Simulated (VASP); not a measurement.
# TiAl (Pmma) in VASP: single point with PBEsol

Aim: the single point of TiAl with PBEsol.

All numbers are computed with VASP 6.6.1; they aren't measurements. Logs are shortened: lines on timing, memory, paths and dates and some standing lists are left out, and cuts for length are marked.

## Step 1: The cell of the first run

It takes space group Pmma (No. 51, orthorhombic). The conventional cell has a = 4.464 Å, b = 3.156 Å, c = 4.464 Å, α = 90.00°, β = 90.00°, γ = 90.00°. Within 3.6 Å of Ti (site symmetry mm2) lie 8 Al at 2.73 to 2.77 Å and 6 Ti at 2.86 to 3.49 Å. Al (site symmetry mm2) has 8 Ti at 2.73 to 2.77 Å and 6 Al at 2.85 to 3.49 Å within 3.6 Å.

## Step 2: Single point, PBEsol (atoms displaced along a vibrational mode)

INCAR reads:

```
PREC = Accurate ; ENCUT = 550
EDIFF = 1E-6 ; ISMEAR = 0
SIGMA = 0.15 ; LREAL = False
LASPH = True ; NELM = 300
ALGO = All ; ISIF = 2
LWAVE = False ; LCHARG = True
GGA = PS ; LVHAR = True
NBANDS = 23 ; GGA_COMPAT = False
ISEARCH = 1 ; KPAR = 4
```

KPOINTS reads:

```
regular mesh
0
Gamma
  20 14 14
```

POSCAR reads:

```
TiAl
1.0
   -3.1564740774      0.0000000000      0.0000000000
    0.0000000000      3.1564740774      3.1564740774
    0.0000000000      3.1564740774     -3.1564740774
Ti Al
2 2
Direct
    1.0000000000     -0.0502569269      0.0000000000
    1.0000000000      0.5502569269      0.5000000000
    0.5000000000      0.4490359215      0.0000000000
    0.5000000000      0.0509640785      0.5000000000
```

Potentials or basis: VASP PAW PBE potentials, release 64 (Ti_sv, Al).

On the command line:

```sh
$ cat potpaw_PBE.64/Ti_sv/POTCAR potpaw_PBE.64/Al/POTCAR > POTCAR
$ mpirun -np 4 vasp_std > vasp.out
```

OUTCAR:

```text
PREC = Accurate
   ENCUT = 550
   EDIFF = 1E-6
   ISMEAR = 0
   LREAL = False
   LASPH = True
   NELM = 300
   ISIF = 2
   GGA = PS

 ion  position               nearest neighbor table
   1  0.000  0.950  0.000-   3 2.73   3 2.73   3 2.74   3 2.74   4 2.77   4 2.77   4 2.77   4 2.77
                             2 2.86   2 2.86
   2  0.000  0.550  0.500-   4 2.73   4 2.73   4 2.74   4 2.74   3 2.77   3 2.77   3 2.77   3 2.77
                             1 2.86   1 2.86
   3  0.500  0.449  0.000-   1 2.73   1 2.73   1 2.74   1 2.74   2 2.77   2 2.77   2 2.77   2 2.77
                             4 2.85   4 2.85
   4  0.500  0.051  0.500-   2 2.73   2 2.73   2 2.74   2 2.74   1 2.77   1 2.77   1 2.77   1 2.77
                             3 2.85   3 2.85

  LATTYP: Found a simple tetragonal cell.
 ALAT       =     4.4639284495
 C/A-ratio  =     0.7071067812

  Lattice vectors:

 A1 = (   0.0000000000,   3.1564740774,   3.1564740774)
 A2 = (   0.0000000000,   3.1564740774,  -3.1564740774)
 A3 = (  -3.1564740774,   0.0000000000,   0.0000000000)

Analysis of symmetry for initial positions (statically):
=====================================================================
 Subroutine PRICEL returns:
 Original cell was already a primitive cell.

 Routine SETGRP: Setting up the symmetry group for a
 simple tetragonal supercell.

 Subroutine GETGRP returns: Found  8 space group operations
 (whereof  4 operations were pure point group operations)
 out of a pool of 16 trial point group operations.

The static configuration has the point symmetry C_2v.
 The point group associated with its full space group is D_2h.

Analysis of symmetry for dynamics (positions and initial velocities):
=====================================================================
 Subroutine PRICEL returns:
 Original cell was already a primitive cell.

 Routine SETGRP: Setting up the symmetry group for a
 simple tetragonal supercell.

 Subroutine GETGRP returns: Found  8 space group operations
 (whereof  4 operations were pure point group operations)
 out of a pool of 16 trial point group operations.

The dynamic configuration has the point symmetry C_2v.
 The point group associated with its full space group is D_2h.

 Subroutine INISYM returns: Found  8 space group operations
 (whereof  4 operations are pure point group operations),
 and found     1 'primitive' translations

----------------------------------------------------------------------------------------
[... 97 lines left out ...]
   EDIFF  = 0.1E-05   stopping-criterion for ELM
   LREAL  =      F    real-space projection
   EDIFFG = 0.1E-04   stopping-criterion for IOM
   NSW    =      0    number of steps for IOM
   IBRION =     -1    ionic relax: 0-MD 1-quasi-New 2-CG
   NFREE  =      0    steps in history (QN), initial steepest desc. (CG)
   ISIF   =      2    stress and relaxation
   ISYM   =      2    0-nonsym 1-usesym 2-fastsym
   POTIM  = 0.5000    time-step for ionic-motion
   TEBEG  =    0.0;   TEEND  =   0.0 temperature during run
   PSTRESS=    0.0 pullay stress
   NELECT =      30.0000    total number of electrons
   NUPDOWN=      -1.0000    fix difference up-down
   EMIN   =  10.00;   EMAX   =-10.00  energy-range for DOS
   EFERMI =   0.00;   METHOD = LEGACY
   ISMEAR =     0;   SIGMA  =   0.15  broadening in eV -4-tet -1-fermi 0-gaus
   EFERMI_NEDOS =   21; number of points for ismear=-14 and -15
   IALGO  =     58    algorithm
   IMIX   =      4    mixing-type and parameters
     AMIX     =   0.40;   BMIX     =  1.00
     AMIX_MAG =   1.60;   BMIX_MAG =  1.00
  volume/ion in A,a.u.               =      15.72       106.11
  Fermi-wavevector in a.u.,A,eV,Ry     =   1.279096  2.417140 22.260297  1.636086
  Thomas-Fermi vector in A             =   2.411601
   LORBIT       =      0    0 simple, 1 ext, 2 COOP (PROOUT), +10 PAW based schemes
   GGA     = PS    functional components
   LHFCALC =     F    Hartree Fock is set to
   AEXX    =    0.0000 exact exchange contribution
   IVDW    =     0    specifies the selected vdW correction
   LEPSILON=     F    determine dielectric tensor
   LRPA    =     F    only Hartree local field effects (RPA)
 non-spin polarized calculation
 Gauss-broadening in eV      SIGMA  =   0.15
  energy-cutoff  :      550.00
  volume of cell :       62.90
 maximum number of plane-waves:      1872
   NGX = 13   NGY = 17   NGZ = 17

 number of electron      29.9999994 magnetization

 Free energy of the ion-electron system (eV)
  ---------------------------------------------------
  ext. energy  EPLUGINS =         0.00000000
  ---------------------------------------------------
  free energy    TOTEN  =       -26.04762780 eV

  energy without entropy =      -25.98281612  energy(sigma->0) =      -26.01522196

 E-fermi :   8.7174     XC(G=0): -11.2775

 val. band max:        8.7140100024   @ k =   0.2000  -0.2143   0.5000
 cond. band min:       8.7181722291   @ k =   0.2500   0.3571   0.0000
 fundamental gap:      0.0041622267
 Fermi energy:         8.7174328640

 k-point     1 :       0.0000    0.0000    0.0000
  band No.  band energies     occupation
      1     -47.7442      2.00000
      2     -47.6871      2.00000
      3     -24.2499      2.00000
      4     -24.1967      2.00000
      5     -24.0452      2.00000
      6     -24.0199      2.00000
[... 613 lines left out ...]
     22      11.7316      0.00000
     23      11.8510      0.00000

 [... further k-points ...]

------------------------ aborting loop because EDIFF is reached ----------------------------------------

  FORCE on cell =-STRESS in cart. coord.  units (eV):
  Direction    XX          YY          ZZ          XY          YZ          ZX
  --------------------------------------------------------------------------------------
  -------------------------------------------------------------------------------------
  Total       -1.5370945      1.2845630      1.2845630      0.0000000      1.1790602      0.0000000
  in kB      -39.1538490     32.7212061     32.7212061      0.0000000     30.0337729      0.0000000
  external PRESSURE =       8.7628544 kB  Pullay stress =       0.0000000 kB

 VOLUME and BASIS-vectors are now :
 -----------------------------------------------------------------------------
  energy-cutoff  :      550.00
  volume of cell :       62.90
      direct lattice vectors                 reciprocal lattice vectors
    -3.156474077  0.000000000  0.000000000    -0.316809191  0.000000000  0.000000000
     0.000000000  3.156474077  3.156474077     0.000000000  0.158404596  0.158404596
     0.000000000  3.156474077 -3.156474077     0.000000000  0.158404596 -0.158404596

 POSITION                                       TOTAL-FORCE (eV/Angst)
 -----------------------------------------------------------------------------------
      0.00000      2.99784      2.99784         0.000000      0.097400      0.097400
      0.00000      3.31511      0.15863         0.000000     -0.097400     -0.097400
     -1.57824      1.41737      1.41737         0.000000     -0.130835     -0.130835
     -1.57824      1.73910     -1.41737         0.000000      0.130835      0.130835
 -----------------------------------------------------------------------------------
    total drift:                               -0.000000      0.000000      0.000000

  FREE ENERGIE OF THE ION-ELECTRON SYSTEM (eV)
  ---------------------------------------------------
  free  energy   TOTEN  =       -26.0476278017 eV

  energy  without entropy=      -25.9828209725  energy(sigma->0) =      -26.01522439
```

OSZICAR:

```text
N       E                     dE             d eps       ncg     rms           ort
DAV:   1     0.293539662407E+03    0.29354E+03   -0.15370E+04 16192   0.157E+03
DAV:   2     0.109121949475E+01   -0.29245E+03   -0.28380E+03 16192   0.431E+02
DAV:   3    -0.277846211261E+02   -0.28876E+02   -0.27938E+02 16192   0.111E+02
DAV:   4    -0.294159315218E+02   -0.16313E+01   -0.16154E+01 16192   0.252E+01
DAV:   5    -0.295066923271E+02   -0.90761E-01   -0.90726E-01 16192   0.495E+00
SDA:   6    -0.177938391728E+02    0.11713E+02   -0.90726E-01 16192   0.493E+02   0.000E+00
CGA:   7    -0.242950207821E+02   -0.65012E+01   -0.63852E+01 16192   0.623E+01  -0.573E-01
CGA:   8    -0.257127588269E+02   -0.14177E+01   -0.14244E+01 16192   0.120E+01  -0.124E+00
CGA:   9    -0.259164177532E+02   -0.20366E+00   -0.20357E+00 16192   0.401E+00  -0.271E-02
CGA:  10    -0.260157389772E+02   -0.99321E-01   -0.99434E-01 16192   0.889E-01  -0.153E-02
CGA:  11    -0.260343095688E+02   -0.18571E-01   -0.18574E-01 16192   0.345E-01  -0.306E-03
CGA:  12    -0.260423745994E+02   -0.80650E-02   -0.80645E-02 16192   0.958E-02   0.101E-04
[... 13 lines left out ...]
CGA:  26    -0.260476270768E+02   -0.10814E-05   -0.11130E-05 16192   0.229E-05  -0.237E-06
CGA:  27    -0.260476278017E+02   -0.72495E-06   -0.72493E-06 16192   0.140E-05   0.629E-07
   1 F= -.26047628E+02 E0= -.26015224E+02  d E =-.648068E-01
```

stdout:

```text
POSCAR found type information on POSCAR TiAl
 POSCAR found :  2 types and       4 ions
 scaLAPACK will be used
 -----------------------------------------------------------------------------
|                                                                             |
|                                                                             |
[... 51 lines left out ...]
 gam= 0.565 trial= 0.657  step=  0.9207 mean=  0.6565
 gam= 0.959 g(H,U,f)=  0.209E-05 0.181E-06 0.160E-07 ort(H,U,f) =-0.183E-06-0.445E-07-0.939E-08
 gam= 0.959 trial= 0.683  step=  0.7042 mean=  0.6829
 gam= 0.614 g(H,U,f)=  0.130E-05 0.958E-07 0.991E-08 ort(H,U,f) = 0.138E-06-0.708E-07-0.403E-08
 gam= 0.614 trial= 0.685  step=  0.9024 mean=  0.6851
 final diagonalization occupied
```

Run time: 2.3 min. Hardware: 4 MPI ranks of Intel Xeon 6975P-C (Granite Rapids), shared host; peak memory 1.9 GiB.

What came out:

```
Free energy            : -26.0476 eV
Pressure               : 0.9 GPa
Largest force          : 0.185 eV/Å
Band gap on the k mesh : zero (bands 15 and 16 overlap by 1.26 eV)
```

Forces in eV/Å, atoms in the order of the input:
```
Ti   0.000  0.097  0.097
Ti   0.000 -0.097 -0.097
Al   0.000 -0.131 -0.131
Al   0.000  0.131  0.131
```

Levels at points of the mesh, in eV from the Fermi level:
| k point | band 13 | band 14 | band 15 | band 16 | band 17 | band 18 |
| --- | --- | --- | --- | --- | --- | --- |
| (0.00, 0.00, 0.00) | -1.28 | -1.21 | -0.98 | 0.84 | 0.92 | 1.89 |
| (0.50, 0.00, 0.00) | -2.77 | -0.63 | -0.39 | 0.55 | 1.55 | 1.60 |
| (0.00, 0.50, 0.00) | -1.69 | -1.02 | -0.05 | 0.87 | 0.94 | 1.13 |
| (0.00, 0.00, 0.50) | -1.25 | -1.25 | 0.17 | 0.17 | 0.90 | 0.90 |
| (0.50, 0.50, 0.00) | -1.86 | -1.35 | -0.10 | 0.33 | 0.34 | 0.40 |
| (0.50, 0.00, 0.50) | -1.88 | -1.88 | 0.06 | 0.06 | 1.27 | 1.27 |
| (0.00, 0.50, 0.50) | -0.38 | -0.38 | 0.31 | 0.31 | 0.34 | 0.34 |
| (0.50, 0.50, 0.50) | -2.04 | -2.04 | -0.95 | -0.95 | 0.88 | 0.88 |

Caveat: the cell differs from its parent crystal (atoms displaced along a vibrational mode); the stress differs along the axes, from -4 to 3 GPa; the PAW data sets were made with another functional, which shifts forces and pressure a little.
